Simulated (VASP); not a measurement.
A run of VASP 6.6.1:

File INCAR:

```
SYSTEM = AlGaN2
  ALGO = Normal
  EDIFF = 1E-6
  ENCUT = 600
  GGA = PE
  GGA_COMPAT = .FALSE.
  ISIF = 2
  ISMEAR = 0
  LASPH = .TRUE.
  LCHARG = .TRUE.
  LELF = .TRUE.
  LREAL = .FALSE.
  LVHAR = .TRUE.
  LWAVE = .FALSE.
  NBANDS = 21
  NELM = 120
  PREC = Accurate
  SIGMA = 0.01
```

File KPOINTS:

```
k-points
0
G
  8 8 6
  0 0 0
```

File POSCAR:

```
AlGaN2
1.0
    2.9516568150      0.0000000000      0.0000000000
    0.0000000000      2.9516568150      0.0000000000
    0.0000000000      0.0000000000      4.1781650144
Al N Ga
1 2 1
Direct
    0.0000000000      0.0000000000      0.0000000000
    0.0000000000      0.0000000000      0.5000000000
    0.5000000000      0.5000000000      0.0000000000
    0.5000000000      0.5000000000      0.5000000000
```

Potentials or basis: VASP PAW PBE potentials, release 64 (Al, N, Ga_d).

The run is started by

```bash
$ cat potpaw_PBE.64/Al/POTCAR potpaw_PBE.64/N/POTCAR potpaw_PBE.64/Ga_d/POTCAR > POTCAR
$ mpirun -np 1 vasp_std > vasp.out
```

Hardware: 1 thread of Intel Xeon 8481C, with other jobs on the host.

Task: How long does it take, and how much memory?

Result: It took 59 s on 1 thread of Intel Xeon 8481C, with other jobs on the host, peak memory 0.19 GiB. Counts: scf iterations 13, k points 60.
